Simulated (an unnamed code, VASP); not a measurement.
TiH: VASP beside the unnamed code

The input INCAR:

```
PREC = Accurate
ENCUT = 520
EDIFF = 1E-7
ISMEAR = -1
SIGMA = 0.1
LREAL = False
LASPH = True
NELM = 60
ALGO = Normal
ISIF = 2
LWAVE = False
LCHARG = False
NBANDS = 21
```

KPOINTS

```
Automatic mesh
0
Gamma
  8 8 5
```

The input POSCAR:

```
TiH
1.0
    2.9474900000      0.0000000000      0.0000000000
    0.0000000000      2.9474900000      0.0000000000
    0.0000000000      0.0000000000      4.5681400000
Ti H
2 2
Direct
    0.5000000000     -0.0678543439      0.5000000000
    0.0000000000      0.5000000000      0.0000000000
    0.0000000000      0.0000000000      0.2500000000
    0.0000000000      0.0000000000      0.7500000000
```

Input for the unnamed code:

```yaml
crystal:
  lattice:
    - [2.94749, 0.0, 0.0]
    - [0.0, 2.94749, 0.0]
    - [0.0, 0.0, 4.56814]
  atoms:
    - { symbol: Ti, position: [0.5, -0.0678543438654584, 0.5] }
    - { symbol: Ti, position: [0.0, 0.5, 0.0] }
    - { symbol: H, position: [0.0, 0.0, 0.25] }
    - { symbol: H, position: [0.0, 0.0, 0.75] }
kpoints:
  mp_grid:
    grid: [8, 8, 5]
hamiltonian:
  xc: lda
  pseudopotentials:
    kind: paw
scf:
  occupations:
    method: fermi_dirac
    width: 0.1
output:
  forces: true
```

Alike in both runs: task single point; functional LDA; k mesh 8 × 8 × 5; occupations fermi-dirac, width 0.1 eV; no spin polarisation.

```csv
,VASP,unnamed code
version,VASP 6.6.1,unnamed code
potentials or method,"VASP PAW LDA potentials, release 64 (Ti_sv, H)","plane waves, PAW"
plane-wave cutoff (eV),520,420
valence electrons in the cell,26,26
```

|  | VASP | unnamed code | unnamed code less VASP |
| --- | --- | --- | --- |
| rms of the force components (eV/Å) | 0.222 | 0.224 | +0.0016 |

LDA's correlation is that of Perdew and Zunger in VASP and of Perdew and Wang (1992) in the unnamed code. Atom by atom the forces differ by 0.002 eV/Å (rms over components).

Run times:

|  | VASP | unnamed code |
| --- | --- | --- |
| wall time | not given | 3.3 s |
| run on | 1 core | 1 thread |
| processor | Intel Xeon 8259CL | Arm Neoverse V2 |
| launch command | `mpirun -np 1 vasp_std > vasp.out` | not recorded |

Each run was timed once on a host shared with other jobs, which can slow it. A run may also have computed things that aren't shown. The unnamed code was a development build. These times show the scale of the cost.
